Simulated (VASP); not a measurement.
# KScS2 (Pmmm) in VASP: single point with HSE06

Aim: the single point of KScS2 with HSE06.

All numbers are computed with VASP 6.6.1; they aren't measurements. Logs are shortened: lines on timing, memory, paths and dates and some standing lists are left out, and cuts for length are marked.

## (1) The cell of the first run

It takes space group Pmmm (No. 47, orthorhombic). The conventional cell has a = 3.822 Å, b = 4.035 Å, c = 5.465 Å, α = 90.00°, β = 90.00°, γ = 90.00°. K (site symmetry mmm) has 6 S at 2.73 to 2.78 Å within 3.6 Å. S (site symmetry mmm) has 2 K at 2.73 Å and 4 Sc at 2.78 Å within 3.6 Å. S (site symmetry mmm) has 2 Sc at 2.73 Å and 4 K at 2.78 Å within 3.6 Å. Within 3.6 Å of Sc (site symmetry mmm) lie 6 S at 2.73 to 2.78 Å.

## (2) Single point, HSE06 (uniaxial x strain -5.3%)

Input file POSCAR:

```
KScS2
1.0
    3.8221979344      0.0000000000      0.0000000000
    0.0000000000      4.0352596435      0.0000000000
    0.0000000000      0.0000000000      5.4654928286
K S Sc
1 2 1
Direct
    0.0000000000      0.0000000000      0.0000000000
    0.0000000000      0.0000000000      0.5000000000
    0.5000000000      0.5000000000      0.0000000000
    0.5000000000      0.5000000000      0.5000000000
```

Input file INCAR.step1:

```
PREC = Accurate ; ENCUT = 520
EDIFF = 1E-5 ; ISMEAR = -1
SIGMA = 0.02 ; LREAL = F
LASPH = T ; NELM = 80
ALGO = Normal ; ISIF = 2
LWAVE = T ; LCHARG = F
GGA = PE ; NBANDS = 24
KPAR = 2
```

Input file INCAR.step2:

```
PREC = Accurate ; ENCUT = 520
EDIFF = 1E-7 ; ISMEAR = -1
SIGMA = 0.02 ; LREAL = F
LASPH = T ; NELM = 80
ALGO = Normal ; ISIF = 2
LWAVE = F ; LCHARG = F
GGA = PE ; LHFCALC = T
HFSCREEN = 0.2079 ; PRECFOCK = Normal
ISTART = 1 ; NBANDS = 24
KPAR = 2
```

Input file KPOINTS:

```
Automatic mesh
0
Gamma
  4 4 4
```

Potentials or basis: VASP PAW PBE potentials, release 64 (K_sv, S, Sc_sv).

On the command line:

```sh
$ cat potpaw_PBE.64/K_sv/POTCAR potpaw_PBE.64/S/POTCAR potpaw_PBE.64/Sc_sv/POTCAR > POTCAR
$ cp INCAR.step1 INCAR
$ mpirun -np 2 vasp_std > vasp.out
$ cp INCAR.step2 INCAR
$ mpirun -np 2 vasp_std > vasp.out
```

OUTCAR:

```text
PREC = Accurate
   ENCUT = 520
   EDIFF = 1E-7
   ISMEAR = -1
   LREAL = F
   LASPH = T
   NELM = 80
   ISIF = 2
   GGA = PE
   LHFCALC = T
   HFSCREEN = 0.2079
   PRECFOCK = Normal
   ISTART = 1

 ion  position               nearest neighbor table
   1  0.000  0.000  0.000-   2 2.73   2 2.73   3 2.78   3 2.78   3 2.78   3 2.78
   2  0.000  0.000  0.500-   1 2.73   1 2.73   4 2.78   4 2.78   4 2.78   4 2.78
   3  0.500  0.500  0.000-   4 2.73   4 2.73   1 2.78   1 2.78   1 2.78   1 2.78
   4  0.500  0.500  0.500-   3 2.73   3 2.73   2 2.78   2 2.78   2 2.78   2 2.78

  LATTYP: Found a simple orthorhombic cell.
 ALAT       =     3.8221979344
 B/A-ratio  =     1.0557432432
 C/A-ratio  =     1.4299345357

  Lattice vectors:

 A1 = (   3.8221979344,   0.0000000000,   0.0000000000)
 A2 = (   0.0000000000,   4.0352596435,   0.0000000000)
 A3 = (   0.0000000000,   0.0000000000,   5.4654928286)

Analysis of symmetry for initial positions (statically):
=====================================================================
 Subroutine PRICEL returns:
 Original cell was already a primitive cell.

 Routine SETGRP: Setting up the symmetry group for a
 simple orthorhombic supercell.

 Subroutine GETGRP returns: Found  8 space group operations
 (whereof  8 operations were pure point group operations)
 out of a pool of  8 trial point group operations.

The static configuration has the point symmetry D_2h.

Analysis of symmetry for dynamics (positions and initial velocities):
=====================================================================
 Subroutine PRICEL returns:
 Original cell was already a primitive cell.

 Routine SETGRP: Setting up the symmetry group for a
 simple orthorhombic supercell.

 Subroutine GETGRP returns: Found  8 space group operations
 (whereof  8 operations were pure point group operations)
 out of a pool of  8 trial point group operations.

The dynamic configuration has the point symmetry D_2h.

 Subroutine INISYM returns: Found  8 space group operations
 (whereof  8 operations are pure point group operations),
 and found     1 'primitive' translations

----------------------------------------------------------------------------------------

                                     Primitive cell

  volume of cell :      84.2974

  direct lattice vectors                    reciprocal lattice vectors
     3.822197934  0.000000000  0.000000000     0.261629569  0.000000000  0.000000000
     0.000000000  4.035259643  0.000000000     0.000000000  0.247815528  0.000000000
     0.000000000  0.000000000  5.465492829     0.000000000  0.000000000  0.182966117

  length of vectors
     3.822197934  4.035259643  5.465492829     0.261629569  0.247815528  0.182966117

  position of ions in fractional coordinates (direct lattice)
     0.000000000  0.000000000  0.000000000
     0.000000000  0.000000000  0.500000000
     0.500000000  0.500000000  0.000000000
     0.500000000  0.500000000  0.500000000

  ion indices of the primitive-cell ions
   primitive index   ion index
                 1           1
                 2           2
                 3           3
                 4           4

----------------------------------------------------------------------------------------

 KPOINTS: Automatic mesh

Automatic generation of k-mesh.
 Grid dimensions read from file:
 generate k-points for:    4    4    4

 Generating k-lattice:

  Cartesian coordinates                     Fractional coordinates (reciprocal lattice)
     0.065407392  0.000000000  0.000000000     0.250000000  0.000000000  0.000000000
     0.000000000  0.061953882  0.000000000     0.000000000  0.250000000  0.000000000
     0.000000000  0.000000000  0.045741529     0.000000000  0.000000000  0.250000000

  Length of vectors
     0.065407392  0.061953882  0.045741529

  Shift w.r.t. Gamma in fractional coordinates (k-lattice)
     0.000000000  0.000000000  0.000000000

 Subroutine IBZKPT returns following result:
 ===========================================

 Found     27 irreducible k-points:

 Following reciprocal coordinates:
            Coordinates               Weight
  0.000000  0.000000  0.000000      1.000000
  0.250000  0.000000  0.000000      2.000000
  0.500000  0.000000  0.000000      1.000000
  0.000000  0.250000  0.000000      2.000000
  0.250000  0.250000  0.000000      4.000000
  0.500000  0.250000  0.000000      2.000000
[... 16 lines left out ...]
  0.250000  0.250000  0.500000      4.000000
  0.500000  0.250000  0.500000      2.000000
 [... further k-points ...]
   k-points           NKPTS =     27   k-points in BZ     NKDIM =     64   number of bands    NBANDS=     24
   number of dos      NEDOS =    301   number of ions     NIONS =      4
   total plane-waves  NPLWV =  35280
   dimension x,y,z NGX =    28 NGY =   30 NGZ =   42
   dimension x,y,z NGXF=    56 NGYF=   60 NGZF=   84
   ions per type =               1   2   1
   NGX,Y,Z   is equivalent  to a cutoff of  12.18, 12.36, 12.78 a.u.
   NGXF,Y,Z  is equivalent  to a cutoff of  24.36, 24.72, 25.55 a.u.
 SYSTEM =  unknown system
   PREC   = accura    normal or accurate (medium, high low for compatibility)
   ISTART =      1    job   : 0-new  1-cont  2-samecut
   ICHARG =      0    charge: 1-file 2-atom 10-const
   ISPIN  =      1    spin polarized calculation?
   LNONCOLLINEAR =      F non collinear calculations
   LSORBIT =      F    spin-orbit coupling
   LASPH  =      T    aspherical Exc in radial PAW
   ENCUT  =  520.0 eV  38.22 Ry    6.18 a.u.   7.11  7.50 10.16*2*pi/ulx,y,z
   NELM   =     80;   NELMIN=  2; NELMDL=  0     # of ELM steps
   EDIFF  = 0.1E-06   stopping-criterion for ELM
   LREAL  =      F    real-space projection
   EDIFFG = 0.1E-05   stopping-criterion for IOM
   NSW    =      0    number of steps for IOM
   IBRION =     -1    ionic relax: 0-MD 1-quasi-New 2-CG
   NFREE  =      0    steps in history (QN), initial steepest desc. (CG)
   ISIF   =      2    stress and relaxation
   ISYM   =      3    0-nonsym 1-usesym 2-fastsym
   POTIM  = 0.5000    time-step for ionic-motion
   TEBEG  =    0.0;   TEEND  =   0.0 temperature during run
   PSTRESS=    0.0 pullay stress
   NELECT =      32.0000    total number of electrons
   NUPDOWN=      -1.0000    fix difference up-down
   EMIN   =  10.00;   EMAX   =-10.00  energy-range for DOS
   EFERMI =   0.00;   METHOD = LEGACY
   ISMEAR =    -1;   SIGMA  =   0.02  broadening in eV -4-tet -1-fermi 0-gaus
   EFERMI_NEDOS =   21; number of points for ismear=-14 and -15
   IALGO  =     38    algorithm
   IMIX   =      1    mixing-type and parameters
     AMIX     =   0.40;   BMIX     =  1.00
     AMIX_MAG =   1.60;   BMIX_MAG =  1.00
  volume/ion in A,a.u.               =      21.07       142.22
  Fermi-wavevector in a.u.,A,eV,Ry     =   1.185369  2.240022 19.117535  1.405099
  Thomas-Fermi vector in A             =   2.321564
   LORBIT       =      0    0 simple, 1 ext, 2 COOP (PROOUT), +10 PAW based schemes
   GGA     = PE    functional components
   LHFCALC =     T    Hartree Fock is set to
   PRECFOCK=normal    Normal, Fast or Accurate (Low or Medium for compatibility)
   ENCUT4O =  -1.0   cutoff for four orbital integrals eV
   NKREDX  =     1    reduce k-point grid by
   NKREDY  =     1    reduce k-point grid by
   NKREDZ  =     1    reduce k-point grid by
   AEXX    =    0.2500 exact exchange contribution
   HFSCREEN=    0.2079 screening length (either q_TF or 0.3 A-1)
   HFSCREENC=   0.2079 screening length for correlation (either q_TF or 0.3 A-1)
   ENCUTFOCK=  -1.0 apply spherical cutoff to Coloumb kernel
   IVDW    =     0    specifies the selected vdW correction
   LEPSILON=     F    determine dielectric tensor
   LRPA    =     F    only Hartree local field effects (RPA)
 non-spin polarized calculation
  energy-cutoff  :      520.00
  volume of cell :       84.30
 maximum number of plane-waves:      2292
  NGX = 24; NGY = 24; NGZ = 32

 number of electron      31.9999998 magnetization

 Free energy of the ion-electron system (eV)
  ---------------------------------------------------
  ext. energy  EPLUGINS =         0.00000000
  ---------------------------------------------------
  free energy    TOTEN  =       -24.32303912 eV

  energy without entropy =      -24.32303837  energy(sigma->0) =      -24.32303874

 E-fermi :   3.3057     XC(G=0):  -8.0702

 val. band max:        3.1092152182   @ k =   0.0000   0.0000   0.0000
 cond. band min:       3.5069679527   @ k =   0.0000   0.0000   0.0000
 fundamental gap:      0.3977527346
 Fermi energy:         3.3056882412

 k-point     1 :       0.0000    0.0000    0.0000
  band No.  band energies     occupation
      1     -52.0263      2.00000
      2     -29.0453      2.00000
      3     -29.0275      2.00000
      4     -28.8872      2.00000
      5     -27.2645      2.00000
      6     -11.0968      2.00000
[... 16 lines left out ...]
     23       9.0333      0.00000
     24      11.4355      0.00000

 k-point     2 :       0.2500    0.0000    0.0000
  band No.  band energies     occupation
      1     -52.0250      2.00000
      2     -29.0693      2.00000
      3     -29.0233      2.00000
      4     -28.8850      2.00000
      5     -27.2479      2.00000
      6     -10.8969      2.00000
[... 16 lines left out ...]
     23      10.2827      0.00000
     24      10.7676      0.00000

 k-point     3 :       0.5000    0.0000    0.0000
  band No.  band energies     occupation
      1     -52.0238      2.00000
      2     -29.0931      2.00000
      3     -29.0191      2.00000
      4     -28.8828      2.00000
      5     -27.2312      2.00000
      6     -10.9836      2.00000
[... 16 lines left out ...]
     23       9.9081      0.00000
     24      11.6490      0.00000

 k-point     4 :       0.0000    0.2500    0.0000
  band No.  band energies     occupation
      1     -52.0256      2.00000
      2     -29.0429      2.00000
      3     -29.0426      2.00000
      4     -28.8858      2.00000
      5     -27.2535      2.00000
      6     -10.9414      2.00000
[... 16 lines left out ...]
     23      10.1066      0.00000
     24      10.7944      0.00000

 k-point     5 :       0.2500    0.2500    0.0000
  band No.  band energies     occupation
      1     -52.0243      2.00000
      2     -29.0667      2.00000
      3     -29.0388      2.00000
      4     -28.8838      2.00000
      5     -27.2384      2.00000
      6     -10.7786      2.00000
[... 16 lines left out ...]
     23      10.6194      0.00000
     24      10.7954      0.00000

 k-point     6 :       0.5000    0.2500    0.0000
  band No.  band energies     occupation
      1     -52.0230      2.00000
      2     -29.0906      2.00000
      3     -29.0346      2.00000
      4     -28.8817      2.00000
      5     -27.2233      2.00000
      6     -10.6234      2.00000
[... 16 lines left out ...]
     23      10.0807      0.00000
     24      10.6080      0.00000
[... 379 lines left out ...]
 k-point    21 :       0.5000    0.0000    0.5000
  band No.  band energies     occupation
      1     -52.0238      2.00000
      2     -29.0923      2.00000
      3     -29.0185      2.00000
      4     -28.8830      2.00000
      5     -27.2299      2.00000
      6     -11.3239      2.00000
[... 16 lines left out ...]
     23       8.9330      0.00000
     24      10.5545      0.00000

 k-point    22 :       0.0000    0.2500    0.5000
  band No.  band energies     occupation
      1     -52.0257      2.00000
      2     -29.0422      2.00000
      3     -29.0421      2.00000
      4     -28.8864      2.00000
      5     -27.2512      2.00000
      6     -11.5689      2.00000
[... 16 lines left out ...]
     23       9.6915      0.00000
     24      10.7221      0.00000

 k-point    23 :       0.2500    0.2500    0.5000
  band No.  band energies     occupation
      1     -52.0244      2.00000
      2     -29.0661      2.00000
      3     -29.0382      2.00000
      4     -28.8841      2.00000
      5     -27.2365      2.00000
      6     -11.4451      2.00000
[... 16 lines left out ...]
     23      10.3037      0.00000
     24      10.6105      0.00000

 k-point    24 :       0.5000    0.2500    0.5000
  band No.  band energies     occupation
      1     -52.0231      2.00000
      2     -29.0900      2.00000
      3     -29.0340      2.00000
      4     -28.8818      2.00000
      5     -27.2217      2.00000
      6     -11.3165      2.00000
[... 16 lines left out ...]
     23      10.2315      0.00000
     24      10.3018      0.00000

 [... further k-points ...]

------------------------ aborting loop because EDIFF is reached ----------------------------------------

  FORCE on cell =-STRESS in cart. coord.  units (eV):
  Direction    XX          YY          ZZ          XY          YZ          ZX
  --------------------------------------------------------------------------------------
  -------------------------------------------------------------------------------------
  Total        3.5191216      1.8263600      0.0197182      0.0000000      0.0000000      0.0000000
  in kB       66.8853291     34.7122681      0.3747695      0.0000000      0.0000000      0.0000000
  external PRESSURE =      33.9907889 kB  Pullay stress =       0.0000000 kB

 VOLUME and BASIS-vectors are now :
 -----------------------------------------------------------------------------
  energy-cutoff  :      520.00
  volume of cell :       84.30
      direct lattice vectors                 reciprocal lattice vectors
     3.822197934  0.000000000  0.000000000     0.261629569  0.000000000  0.000000000
     0.000000000  4.035259643  0.000000000     0.000000000  0.247815528  0.000000000
     0.000000000  0.000000000  5.465492829     0.000000000  0.000000000  0.182966117

 POSITION                                       TOTAL-FORCE (eV/Angst)
 -----------------------------------------------------------------------------------
      0.00000      0.00000      0.00000         0.000000      0.000000      0.000000
      0.00000      0.00000      2.73275         0.000000      0.000000      0.000000
      1.91110      2.01763      0.00000         0.000000      0.000000      0.000000
      1.91110      2.01763      2.73275         0.000000      0.000000      0.000000
 -----------------------------------------------------------------------------------
    total drift:                                0.000001     -0.000001      0.000000

  FREE ENERGIE OF THE ION-ELECTRON SYSTEM (eV)
  ---------------------------------------------------
  free  energy   TOTEN  =       -24.3230391221 eV

  energy  without entropy=      -24.3230383655  energy(sigma->0) =      -24.32303874
```

It took 57 min on 2 MPI ranks of Intel Xeon Platinum 8259CL at 2.50GHz (Skylake/Cascade Lake), shared host; peak memory 0.35 GiB.

Results:

| Item | Value |
| --- | --- |
| Free energy | -24.3230 eV |
| Pressure | 3.4 GPa |
| Band gap on the k mesh | 0.40 eV |

Stress tensor (GPa, compression positive):
```
6.69 0.00 0.00
0.00 3.47 0.00
0.00 0.00 0.04
```

Caveat: the cell differs from its parent crystal (uniaxial x strain -5.3%); the stress differs along the axes, from 0 to 7 GPa; the PAW data sets were made with another functional, which shifts forces and pressure a little.
